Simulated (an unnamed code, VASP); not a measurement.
# BRu4 in VASP and in the unnamed code

Contents of INCAR:

```
SYSTEM = BRu4
  ALGO = Normal
  EDIFF = 1E-6
  ENCUT = 520
  GGA = PE
  ISIF = 2
  ISMEAR = 0
  LASPH = .TRUE.
  LCHARG = .TRUE.
  LELF = .TRUE.
  LREAL = .FALSE.
  LVHAR = .TRUE.
  LWAVE = .FALSE.
  NBANDS = 38
  NELM = 60
  PREC = Accurate
  SIGMA = 0.1
```

Contents of KPOINTS:

```
k-points
0
G
  6 6 4
  0 0 0
```

File POSCAR:

```
BRu4
1.0
    3.4438873600      0.0000000000      0.0000000000
   -1.7219436800      2.9824939400      0.0000000000
    0.0000000000      0.0000000000      6.0332035400
B Ru
1 4
Direct
    0.0000000000      0.0000000000      0.0000000000
    0.0000000000      0.0000000000      0.6716136400
    0.0000000000      0.0000000000      0.3283863600
    0.3333333300      0.6666666700      0.0000000000
    0.6666666700      0.3333333300      0.0000000000
```

Input for the unnamed code:

```yaml
crystal:
  lattice:
    - [3.44388736, 0.0, 0.0]
    - [-1.72194368, 2.98249394, 0.0]
    - [0.0, 0.0, 6.03320354]
  atoms:
    - { symbol: B, position: [0.0, 0.0, 0.0] }
    - { symbol: Ru, position: [0.0, 0.0, 0.67161364] }
    - { symbol: Ru, position: [0.0, 0.0, 0.32838636] }
    - { symbol: Ru, position: [0.33333333, 0.66666667, 0.0] }
    - { symbol: Ru, position: [0.66666667, 0.33333333, 0.0] }
basis:
  ecutwfc: 420
kpoints:
  mp_grid: { grid: [6, 6, 4] }
hamiltonian:
  xc: pbe
scf:
  occupations: { method: gaussian, width: 0.1 }
  lower_state_search: "off"
output:
  forces: true
  stress: true
  eigenvalues: true
```

Alike in both runs: task single point; functional PBE; k mesh 6 × 6 × 4; occupations gaussian, width 0.1 eV; no spin polarisation.

```csv
,VASP,unnamed code
version,VASP 6.6.1,unnamed code
potentials or method,"VASP PAW PBE potentials, release 64 (B, Ru_pv)","scalar-relativistic, plane waves, PAW"
plane-wave cutoff (eV),520,420
valence electrons in the cell,59,67
```

VASP gave:

```
gap on the k mesh at the Fermi level (eV) : none
rms of the force components (eV/Å)        : 1.264
```

Question: What did the unnamed code give for the same quantities?

Answer: gap on the k mesh at the Fermi level (eV): none; rms of the force components (eV/Å): 1.109.

Atom by atom the forces differ by 0.154 eV/Å (rms over components). A gap of «none» marks a metal or a gap that the smearing closes. With one functional, cell and mesh, what is left measures potentials, basis and numerics. VASP's potentials hold 59 valence electrons a cell and the unnamed code's 67, so a difference there can come from the potentials and not from the codes.

Run times:

|  | VASP | unnamed code |
| --- | --- | --- |
| wall time | not given | 3.2 s |
| run on | 1 core | 1 thread |
| processor | virtual AMD Turin | Intel Xeon at 2.7 GHz |
| launch command | `mpirun -np 1 vasp_std > vasp.out` | `dft run input.yaml --threads 1 --pin off --max-ram 2560MiB --backend cpu --events-out ev --progress --plain --runs-dir out` |

Each time is that of a single run on a shared host, so it is rough. A run may also have computed things that aren't shown. The unnamed code was a development build. These times show the scale of the cost.
